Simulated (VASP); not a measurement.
A run of VASP 6.6.1 is set up as follows.

INCAR

```
SYSTEM = In3Pt5
GGA = PS
ISMEAR = 1
SIGMA = 0.1
LWAVE = .FALSE.
LCHARG = .FALSE.
ISIF = 2
ISYM = 0
PREC = Normal
LASPH = .TRUE.
LREAL = Auto
ALGO = Normal
EDIFF = 1E-5
NELM = 120
GGA_COMPAT = .FALSE.
ENCUT = 280
ROPT = -0.00025 -0.00025
```

The input KPOINTS:

```
k-points
0
Gamma
  1 1 1
```

The input POSCAR:

```
In3Pt5
1.0
    8.2325348624      0.0000000000      0.0000000000
   -4.1162674312      7.1295843284      0.0000000000
    0.0000000000      0.0000000000     11.0957190000
Pt In
20 12
Direct
   -0.0015070000      0.0035600000     -0.0037980000
    0.0042130000      0.5078450000     -0.0007520000
    0.4999370000     -0.0002560000     -0.0030380000
    0.5057580000      0.4991230000     -0.0026120000
    0.1605950000      0.3295230000      0.8824530000
    0.1604970000      0.8278220000      0.8805980000
    0.6681570000      0.3320990000      0.8812160000
    0.6704780000      0.8357270000      0.8766380000
    0.1741720000      0.3363350000      0.3747070000
    0.1644080000      0.8302530000      0.3765440000
    0.6619710000      0.3294260000      0.3722020000
    0.6687100000      0.8343300000      0.3728920000
    0.1653990000      0.3383680000      0.6254970000
    0.1691570000      0.8384990000      0.6282610000
    0.6758780000      0.3390790000      0.6287510000
    0.6642200000      0.8310220000      0.6233660000
    0.1679520000      0.3312680000      0.1173860000
    0.1737220000      0.8394380000      0.1201460000
    0.6649530000      0.3281240000      0.1199120000
    0.6664880000      0.8340530000      0.1271580000
    0.3386520000      0.1711690000      0.7690590000
    0.3340490000      0.6731630000      0.7613170000
    0.8402450000      0.1743280000      0.7689020000
    0.8294490000      0.6615460000      0.7646800000
    0.3349560000      0.1673240000      0.2351370000
    0.3321910000      0.6655580000      0.2351950000
    0.8300200000      0.1622690000      0.2338520000
    0.8302440000      0.6610040000      0.2325670000
    0.0030910000      0.0033110000      0.5032700000
    0.0055160000      0.5051720000      0.4995350000
    0.4968090000     -0.0052590000      0.5006140000
    0.5012310000      0.4999080000      0.5014370000
```

Potentials or basis: VASP PAW PBE potentials, release 64 (Pt, In_d).

The run is started by

```sh
$ cat potpaw_PBE.64/Pt/POTCAR potpaw_PBE.64/In_d/POTCAR > POTCAR
$ mpirun -np 8 vasp_std > vasp.out
```

**Question.** Predict the pressure.

**Answer.** -4.3 GPa.

**Question.** What does it give for the largest force?

**Answer.** 1.177 eV/Å.

Forces on the atoms (eV/Å):
```
Pt   0.008 -0.178  0.068
Pt   0.045 -0.236  0.181
Pt   0.040 -0.180 -0.150
Pt  -0.227  0.085  0.013
Pt   0.397  0.552  0.704
Pt   0.008  0.295  0.886
Pt   0.113  0.059  1.047
Pt  -0.135 -0.128  0.982
Pt  -0.203 -0.001 -0.276
Pt  -0.110  0.173 -0.442
Pt   0.246  0.133  0.134
Pt   0.068 -0.051 -0.064
Pt   0.117 -0.026  0.229
Pt  -0.135 -0.090  0.206
Pt  -0.027 -0.217 -0.176
Pt   0.123  0.107  0.366
Pt  -0.114  0.076 -0.569
Pt  -0.258 -0.215 -0.753
Pt   0.089  0.032 -0.923
Pt   0.057 -0.198 -1.159
In  -0.210 -0.029 -0.714
In   0.161 -0.242 -0.327
In  -0.150 -0.325 -0.900
In  -0.005  0.223 -0.594
In  -0.153  0.063  0.690
In  -0.168 -0.184  0.431
In   0.247  0.520  0.614
In   0.286  0.068  0.421
In  -0.119 -0.052 -0.019
In  -0.212 -0.263 -0.059
In   0.062  0.280  0.050
In   0.158 -0.051  0.101
```

Caveat: the k points lie up to 0.88 Å⁻¹ apart; the cell differs from its parent crystal (atoms moved at random); the cutoff is under 1.25 times the usual one of these potentials, so pressure, stress and relaxed cells hold a basis-set (Pulay) error; the PAW data sets were made with another functional, which shifts forces and pressure a little.

Run time: the PBEsol single point behind this (32 atoms in its input) needed 22 s on 8 MPI ranks of Intel Xeon Platinum 8488C (Sapphire Rapids). The host was shared, so the time is rough.
